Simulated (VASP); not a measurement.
Input of a VASP 6.6.1 run:

The input INCAR:

```
SYSTEM = GeSe2
  ALGO = Normal
  DIPOL = 0.5 0.5 0.500
  EDIFF = 1E-6
  ENCUT = 410
  GGA = PE
  GGA_COMPAT = .FALSE.
  IDIPOL = 3
  ISIF = 2
  ISMEAR = 0
  IVDW = 12
  LASPH = .TRUE.
  LCHARG = .FALSE.
  LDIPOL = .TRUE.
  LREAL = .FALSE.
  LWAVE = .FALSE.
  NBANDS = 20
  NELM = 120
  NELMDL = -8
  PREC = Accurate
  SIGMA = 0.1
```

File KPOINTS:

```
k-points
0
G
  6 6 1
  0 0 0
```

Contents of POSCAR:

```
GeSe2
1.0
    3.2821152000      0.0000000000      0.0000000000
   -1.6410576000      2.8423951413      0.0000000000
    0.0000000000      0.0000000000     32.0000000000
Ge Se
1 2
Direct
    0.0000000000      0.0000000000      0.5000000000
    0.3333333333      0.6666666667      0.5434962861
    0.6666666667      0.3333333333      0.4565037139
```

Potentials or basis: VASP PAW PBE potentials, release 64 (Ge_d, Se).

Run with:

```bash
$ cat potpaw_PBE.64/Ge_d/POTCAR potpaw_PBE.64/Se/POTCAR > POTCAR
$ mpirun -np 1 vasp_std > vasp.out
```

Task: What does it give for the largest force?

Result: 3.621 eV/Å.

Task: What does it give for the dispersion energy per atom?

Result: -0.313 eV.

Task: Predict the band gap on the k mesh.

Result: Zero (bands 13 and 14 overlap by 0.11 eV).

Forces in eV/Å, atoms in the order of the input:
```
Ge   0.000  0.000  0.000
Se   0.000  0.000  3.621
Se   0.000  0.000 -3.621
```

Caveat: the k points lie up to 0.37 Å⁻¹ apart.

Run time: the PBE+D3(BJ) single point behind this (3 atoms in its input) took 63 s (wall time) on one MPI rank of Intel Xeon 8481C. The host was shared with other jobs, which can slow a run.
